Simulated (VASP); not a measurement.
# MgS (Imm2) in VASP: notebook

MgS is run at these levels: PBEsol; tasks: single point.

All numbers are computed with VASP 6.6.1; they aren't measurements. Logs are shortened: lines on timing, memory, paths and dates and some standing lists are left out, and cuts for length are marked.

## Step 1: The cell of the first run

It takes space group Imm2 (No. 44, orthorhombic). Conventional cell: a = 3.842 Å, b = 4.198 Å, c = 5.937 Å, α = 90.00°, β = 90.00°, γ = 90.00°. Within 3.2 Å of Mg (site symmetry mm2) lie 4 S at 2.43 to 2.57 Å. S (site symmetry mm2) has 4 Mg at 2.43 to 2.57 Å within 3.2 Å.

## Step 2: Single point, PBEsol

Input file INCAR:

```
PREC = Accurate
ENCUT = 600
EDIFF = 1E-6
ISMEAR = 0
SIGMA = 0.1
LREAL = F
LASPH = T
NELM = 120
ALGO = Normal
ISIF = 2
LWAVE = F
LCHARG = T
GGA = PS
LELF = T
LVHAR = T
NBANDS = 16
GGA_COMPAT = F
```

Input file KPOINTS:

```
Automatic mesh
0
Gamma
  4 4 6
```

Input file POSCAR:

```
MgS
1.0
    4.1979968418      0.0000000000      0.0000000000
    0.0000000000      5.9368641363      0.0000000000
    0.0000000000      0.0000000000      3.8418510637
Mg S
2 2
Direct
    0.0000000000      0.0000000000      0.0000000000
    0.5000000000      0.5000000000      0.4999970000
    0.5000000000      0.2500000000      0.0000000000
    0.0000000000      0.7500000000      0.4999970000
```

Potentials or basis: VASP PAW PBE potentials, release 64 (Mg, S).

Started as:

```console
$ cat potpaw_PBE.64/Mg/POTCAR potpaw_PBE.64/S/POTCAR > POTCAR
$ mpirun -np 1 vasp_std > vasp.out
```

OUTCAR:

```text
PREC = Accurate
   ENCUT = 600
   EDIFF = 1E-6
   ISMEAR = 0
   LREAL = F
   LASPH = T
   NELM = 120
   ISIF = 2
   GGA = PS

 ion  position               nearest neighbor table
   1  0.000  0.000  0.000-   4 2.43   4 2.43   3 2.57   3 2.57
   2  0.500  0.500  0.500-   3 2.43   3 2.43   4 2.57   4 2.57
   3  0.500  0.250  0.000-   2 2.43   2 2.43   1 2.57   1 2.57
   4  0.000  0.750  0.500-   1 2.43   1 2.43   2 2.57   2 2.57

  LATTYP: Found a simple orthorhombic cell.
 ALAT       =     3.8418510637
 B/A-ratio  =     1.0927016098
 C/A-ratio  =     1.5453134538

  Lattice vectors:

 A1 = (   0.0000000000,   0.0000000000,   3.8418510637)
 A2 = (   4.1979968418,   0.0000000000,   0.0000000000)
 A3 = (   0.0000000000,   5.9368641363,   0.0000000000)

Analysis of symmetry for initial positions (statically):
=====================================================================
 Subroutine PRICEL returns following result:

  LATTYP: Found a body centered orthorhombic cell.
 ALAT       =     3.8418510637
 B/A-ratio  =     1.0927016098
 C/A-ratio  =     1.5453134538

  Lattice vectors:

 A1 = (  -2.0989984209,  -2.9684320682,  -1.9209140063)
 A2 = (   2.0989984209,  -2.9684320681,   1.9209140063)
 A3 = (  -2.0989984209,   2.9684320681,   1.9209370574)

   2 primitive cells build up your supercell.

 Routine SETGRP: Setting up the symmetry group for a
 simple orthorhombic supercell.

 Subroutine GETGRP returns: Found  4 space group operations
 (whereof  4 operations were pure point group operations)
 out of a pool of  8 trial point group operations.

The static configuration has the point symmetry C_2v.

Analysis of symmetry for dynamics (positions and initial velocities):
=====================================================================
 Subroutine PRICEL returns following result:

  LATTYP: Found a body centered orthorhombic cell.
 ALAT       =     3.8418510637
 B/A-ratio  =     1.0927016098
 C/A-ratio  =     1.5453134538

  Lattice vectors:

 A1 = (  -2.0989984209,  -2.9684320682,  -1.9209140063)
 A2 = (   2.0989984209,  -2.9684320681,   1.9209140063)
 A3 = (  -2.0989984209,   2.9684320681,   1.9209370574)

   2 primitive cells build up your supercell.

 Routine SETGRP: Setting up the symmetry group for a
 simple orthorhombic supercell.

 Subroutine GETGRP returns: Found  4 space group operations
 (whereof  4 operations were pure point group operations)
 out of a pool of  8 trial point group operations.

The dynamic configuration has the point symmetry C_2v.

 Subroutine INISYM returns: Found  4 space group operations
 (whereof  4 operations are pure point group operations),
 and found     2 'primitive' translations

----------------------------------------------------------------------------------------

                                     Primitive cell

  volume of cell :      47.8751

  direct lattice vectors                    reciprocal lattice vectors
    -2.098998421 -2.968432068 -1.920914006    -0.238208850 -0.168439091  0.000000000
     2.098998421 -2.968432068  1.920914006     0.000001429 -0.168439091  0.260291194
    -2.098998421  2.968432068  1.920937057    -0.238207421  0.000000000  0.260291194

  length of vectors
     4.111847995  4.111847995  4.111858764     0.291745066  0.310037470  0.352837471

  position of ions in fractional coordinates (direct lattice)
     0.000000000  0.000000000  0.000000000
     0.250000000  0.749997000  0.499997000

  ion indices of the primitive-cell ions
   primitive index   ion index
                 1           1
                 2           4

----------------------------------------------------------------------------------------

 KPOINTS: Automatic mesh

Automatic generation of k-mesh.
 Grid dimensions read from file:
 generate k-points for:    4    4    6

 Generating k-lattice:

  Cartesian coordinates                     Fractional coordinates (reciprocal lattice)
     0.059552213  0.000000000  0.000000000     0.250000000  0.000000000  0.000000000
     0.000000000  0.042109773  0.000000000     0.000000000  0.250000000  0.000000000
     0.000000000  0.000000000  0.043381866     0.000000000  0.000000000  0.166666667

  Length of vectors
     0.059552213  0.042109773  0.043381866

  Shift w.r.t. Gamma in fractional coordinates (k-lattice)
     0.000000000  0.000000000  0.000000000

 Subroutine IBZKPT returns following result:
 ===========================================

 Found     36 irreducible k-points:

 Following reciprocal coordinates:
            Coordinates               Weight
  0.000000  0.000000  0.000000      1.000000
  0.250000  0.000000  0.000000      2.000000
  0.500000  0.000000  0.000000      1.000000
  0.000000  0.250000  0.000000      2.000000
  0.250000  0.250000  0.000000      4.000000
  0.500000  0.250000  0.000000      2.000000
[... 16 lines left out ...]
  0.250000  0.250000  0.333333      8.000000
  0.500000  0.250000  0.333333      4.000000
 [... further k-points ...]
   k-points           NKPTS =     36   k-points in BZ     NKDIM =     36   number of bands    NBANDS=     16
   number of dos      NEDOS =    301   number of ions     NIONS =      4
   total plane-waves  NPLWV =  55296
   dimension x,y,z NGX =    36 NGY =   48 NGZ =   32
   dimension x,y,z NGXF=    72 NGYF=   96 NGZF=   64
   ions per type =               2   2
   NGX,Y,Z   is equivalent  to a cutoff of  14.26, 13.44, 13.85 a.u.
   NGXF,Y,Z  is equivalent  to a cutoff of  28.51, 26.88, 27.69 a.u.
 SYSTEM =  unknown system
   PREC   = accura    normal or accurate (medium, high low for compatibility)
   ISTART =      0    job   : 0-new  1-cont  2-samecut
   ICHARG =      2    charge: 1-file 2-atom 10-const
   ISPIN  =      1    spin polarized calculation?
   LNONCOLLINEAR =      F non collinear calculations
   LSORBIT =      F    spin-orbit coupling
   LASPH  =      T    aspherical Exc in radial PAW
   ENCUT  =  600.0 eV  44.10 Ry    6.64 a.u.   8.38 11.86  7.67*2*pi/ulx,y,z
   NELM   =    120;   NELMIN=  2; NELMDL= -5     # of ELM steps
   EDIFF  = 0.1E-05   stopping-criterion for ELM
   LREAL  =      F    real-space projection
   EDIFFG = 0.1E-04   stopping-criterion for IOM
   NSW    =      0    number of steps for IOM
   IBRION =     -1    ionic relax: 0-MD 1-quasi-New 2-CG
   NFREE  =      0    steps in history (QN), initial steepest desc. (CG)
   ISIF   =      2    stress and relaxation
   ISYM   =      2    0-nonsym 1-usesym 2-fastsym
   POTIM  = 0.5000    time-step for ionic-motion
   TEBEG  =    0.0;   TEEND  =   0.0 temperature during run
   PSTRESS=    0.0 pullay stress
   NELECT =      16.0000    total number of electrons
   NUPDOWN=      -1.0000    fix difference up-down
   EMIN   =  10.00;   EMAX   =-10.00  energy-range for DOS
   EFERMI =   0.00;   METHOD = LEGACY
   ISMEAR =     0;   SIGMA  =   0.10  broadening in eV -4-tet -1-fermi 0-gaus
   EFERMI_NEDOS =   21; number of points for ismear=-14 and -15
   IALGO  =     38    algorithm
   IMIX   =      4    mixing-type and parameters
     AMIX     =   0.40;   BMIX     =  1.00
     AMIX_MAG =   1.60;   BMIX_MAG =  1.00
  volume/ion in A,a.u.               =      23.94       161.54
  Fermi-wavevector in a.u.,A,eV,Ry     =   0.901713  1.703990 11.062707  0.813086
  Thomas-Fermi vector in A             =   2.024827
   LORBIT       =      0    0 simple, 1 ext, 2 COOP (PROOUT), +10 PAW based schemes
   GGA     = PS    functional components
   LHFCALC =     F    Hartree Fock is set to
   AEXX    =    0.0000 exact exchange contribution
   IVDW    =     0    specifies the selected vdW correction
   LEPSILON=     F    determine dielectric tensor
   LRPA    =     F    only Hartree local field effects (RPA)
 non-spin polarized calculation
 Gauss-broadening in eV      SIGMA  =   0.10
  energy-cutoff  :      600.00
  volume of cell :       95.75
 maximum number of plane-waves:      3228
 NGX is ok and might be reduce to    36

 number of electron      16.0000001 magnetization

 Free energy of the ion-electron system (eV)
  ---------------------------------------------------
  ext. energy  EPLUGINS =         0.00000000
  ---------------------------------------------------
  free energy    TOTEN  =       -17.66298825 eV

  energy without entropy =      -17.66298825  energy(sigma->0) =      -17.66298825

 E-fermi :   1.3103     XC(G=0):  -8.3697

 val. band max:        0.9027542230   @ k =   0.0000   0.0000   0.0000
 cond. band min:       3.6549891174   @ k =   0.0000   0.0000   0.0000
 fundamental gap:      2.7522348944
 Fermi energy:         1.3102687615

 k-point     1 :       0.0000    0.0000    0.0000
  band No.  band energies     occupation
      1     -10.4184      2.00000
      2      -9.6556      2.00000
      3      -2.1547      2.00000
      4      -0.4362      2.00000
      5       0.1411      2.00000
      6       0.5801      2.00000
[... 8 lines left out ...]
     15      10.8491      0.00000
     16      10.9671      0.00000

 k-point     2 :       0.2500    0.0000    0.0000
  band No.  band energies     occupation
      1     -10.2405      2.00000
      2      -9.6820      2.00000
      3      -1.8525      2.00000
      4      -1.1419      2.00000
      5      -0.6168      2.00000
      6       0.1638      2.00000
[... 8 lines left out ...]
     15       9.5728      0.00000
     16      10.6648      0.00000

 k-point     3 :       0.5000    0.0000    0.0000
  band No.  band energies     occupation
      1      -9.8831      2.00000
      2      -9.8831      2.00000
      3      -1.6357      2.00000
      4      -1.6357      2.00000
      5      -0.8080      2.00000
      6      -0.8080      2.00000
[... 8 lines left out ...]
     15       9.8643      0.00000
     16       9.8643      0.00000
[... 362 lines left out ...]
 k-point    23 :       0.2500    0.2500    0.3333
  band No.  band energies     occupation
      1      -9.8395      2.00000
      2      -9.6232      2.00000
      3      -1.6881      2.00000
      4      -1.5267      2.00000
      5      -1.0467      2.00000
      6      -0.2127      2.00000
[... 8 lines left out ...]
     15       9.5803      0.00000
     16       9.8915      0.00000

 k-point    24 :       0.5000    0.2500    0.3333
  band No.  band energies     occupation
      1      -9.6465      2.00000
      2      -9.6465      2.00000
      3      -1.7110      2.00000
      4      -1.7110      2.00000
      5      -0.8218      2.00000
      6      -0.8218      2.00000
[... 8 lines left out ...]
     15      10.7413      0.00000
     16      10.7414      0.00000

 [... further k-points ...]
[... 5 lines left out ...]
  --------------------------------------------------------------------------------------
  -------------------------------------------------------------------------------------
  Total       -3.6884298     -2.1528178      0.9082220      0.0000000      0.0000000      0.0000000
  in kB      -61.7180739    -36.0228534     15.1971748      0.0000000      0.0000000      0.0000000
  external PRESSURE =     -27.5145841 kB  Pullay stress =       0.0000000 kB

 VOLUME and BASIS-vectors are now :
 -----------------------------------------------------------------------------
  energy-cutoff  :      600.00
  volume of cell :       95.75
      direct lattice vectors                 reciprocal lattice vectors
     4.197996842  0.000000000  0.000000000     0.238208850  0.000000000  0.000000000
     0.000000000  5.936864136  0.000000000     0.000000000  0.168439091  0.000000000
     0.000000000  0.000000000  3.841851064     0.000000000  0.000000000  0.260291194

 POSITION                                       TOTAL-FORCE (eV/Angst)
 -----------------------------------------------------------------------------------
      0.00000      0.00000      0.00000         0.000000      0.392080     -0.000000
      2.09900      2.96843      1.92091         0.000000      0.392080     -0.000000
      2.09900      1.48422      0.00000        -0.000000     -0.392080     -0.000000
      0.00000      4.45265      1.92091        -0.000000     -0.392080      0.000000
 -----------------------------------------------------------------------------------
    total drift:                                0.000000      0.000509      0.006418

  FREE ENERGIE OF THE ION-ELECTRON SYSTEM (eV)
  ---------------------------------------------------
  free  energy   TOTEN  =       -17.6629882478 eV

  energy  without entropy=      -17.6629882478  energy(sigma->0) =      -17.66298825
```

It used 43 s of CPU time on 1 thread of Intel(R) Xeon(R) Processor (Emerald Rapids), on a shared host.

What came out:

| Property | Result |
| --- | --- |
| Free energy | -17.6630 eV |
| Pressure | -2.8 GPa |
| Largest force | 0.392 eV/Å |
| Band gap on the k mesh | 2.75 eV |

Forces in eV/Å, atoms in the order of the input:
```
Mg   0.000  0.392  0.000
Mg   0.000  0.392  0.000
S    0.000 -0.392  0.000
S    0.000 -0.392  0.000
```

Caveat: the stress differs along the axes, from -6 to 2 GPa; the PAW data sets were made with another functional, which shifts forces and pressure a little.

## Step 3: Single point, PBEsol

Input file INCAR:

```
PREC = Accurate
ENCUT = 600
EDIFF = 1E-6
ISMEAR = 0
SIGMA = 0.02
LREAL = F
LASPH = T
NELM = 120
ALGO = Normal
ISIF = 2
LWAVE = F
LCHARG = F
GGA = PS
NBANDS = 16
GGA_COMPAT = F
```

Input file KPOINTS:

```
regular mesh
0
Gamma
  6 4 6
```

POSCAR is that of step 2.

Potentials or basis: VASP PAW PBE potentials, release 64 (Mg, S).

Started as:

```console
$ cat potpaw_PBE.64/Mg/POTCAR potpaw_PBE.64/S/POTCAR > POTCAR
$ mpirun -np 1 vasp_std > vasp.out
```

It took 77 s on 1 thread of Intel Xeon 8481C, shared host; peak memory 0.27 GiB.

The run converged. Its results:

- Free energy: -17.6666 eV
- Pressure: -2.8 GPa
- Largest force: 0.392 eV/Å
- Band gap on the k mesh: 2.75 eV

Forces in eV/Å, atoms in the order of the input:
```
Mg   0.000  0.392  0.000
Mg   0.000  0.392  0.000
S    0.000 -0.392  0.000
S    0.000 -0.392  0.000
```

Stress tensor (GPa, compression positive):
```
-6.23  0.00  0.00
 0.00 -3.58  0.00
 0.00  0.00  1.53
```

Levels at points of the mesh, in eV from the valence-band top:
```csv
k point,band 4,band 5,band 6,band 7,band 8,band 9,band 10,band 11,band 12,band 13
"(0.00, 0.00, 0.00)",-1.34,-0.76,-0.32,-0.31,0.00,2.75,3.51,5.60,6.96,7.58
"(0.50, 0.00, 0.00)",-2.54,-1.71,-1.71,-0.26,-0.26,6.28,6.28,6.34,6.34,7.20
"(0.00, 0.50, 0.00)",-2.02,-0.88,-0.88,-0.41,-0.41,4.50,4.50,6.31,6.31,7.56
"(0.50, 0.50, 0.00)",-3.25,-0.59,-0.59,-0.25,-0.25,4.66,4.66,7.05,7.05,7.90
"(0.00, 0.00, 0.50)",-2.66,-1.56,-1.56,-0.55,-0.55,5.77,5.77,6.18,6.18,7.22
"(0.50, 0.00, 0.50)",-2.86,-1.25,-1.25,-1.25,-1.25,3.51,3.51,5.16,5.16,10.19
"(0.00, 0.50, 0.50)",-3.20,-0.71,-0.71,-0.54,-0.54,4.43,4.43,6.97,6.97,7.12
"(0.50, 0.50, 0.50)",-2.46,-1.89,-1.89,-1.48,-1.48,4.96,4.96,7.15,7.15,7.62
```

Caveat: the stress differs along the axes, from -6 to 2 GPa; the PAW data sets were made with another functional, which shifts forces and pressure a little.
